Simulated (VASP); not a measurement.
Runs of VASP 6.6.1 on RbGeF3. The structure is that of space group Pm-3m (No. 221), or close to it. The cells are those of the table. 

```tsv
level	cell	smearing	gap on the mesh (eV)	pressure (GPa)
r2SCAN	a = 4.424, b = 4.424, c = 4.446 Å, 5 atoms	gaussian 0.01 eV	2.05	(b)
PBE	a = 4.336, b = 4.424, c = 4.424 Å, 5 atoms	fermi-dirac 0.02 eV	1.65	3.8
r2SCAN	a = 4.424 Å, 5 atoms	gaussian 0.01 eV	2.06	(c)
PBE	a = 4.424 Å, 5 atoms	fermi-dirac 0.02 eV	1.80	2.4
r2SCAN	a = 4.336, b = 4.424, c = 4.424 Å, 5 atoms	gaussian 0.01 eV	1.89	1.1
PBE	a = 4.424, b = 4.424, c = 4.446 Å, 5 atoms	fermi-dirac 0.02 eV	1.80	2.1
PBE	a = 4.557, b = 4.557, c = 4.342 Å, 5 atoms	fermi-dirac 0.02 eV	1.85	(a)
```

Alike in all rows: task single point; potentials or basis VASP PAW PBE potentials, release 64 (Rb_sv, Ge_d, F); no spin polarisation; k mesh 6 × 6 × 6; cutoff (eV) 520.

Question: Fill in the values left out.

Answer: (a) 0.3; (b) -0.4; (c) -0.1.

Caveats: the PAW data sets were made with another functional, which shifts forces and pressure a little (at least some runs); the cell stands under pressure (at least some runs).

A k mesh can miss the band edges, and the runs leave out spin-orbit coupling on Ge, Rb.

Wall time of the runs with 5 atoms in the input: PBE single point (4 runs), 23 to 40 s each; r2SCAN single point (3 runs), 79 s to 2.7 min each. They ran on one MPI rank of Intel Xeon 6975P-C (Granite Rapids). Launch command: `mpirun -np 1 vasp_std > vasp.out`. The times give a sense of scale, and aren't a controlled comparison. The hosts were shared with other jobs, which can slow a run.
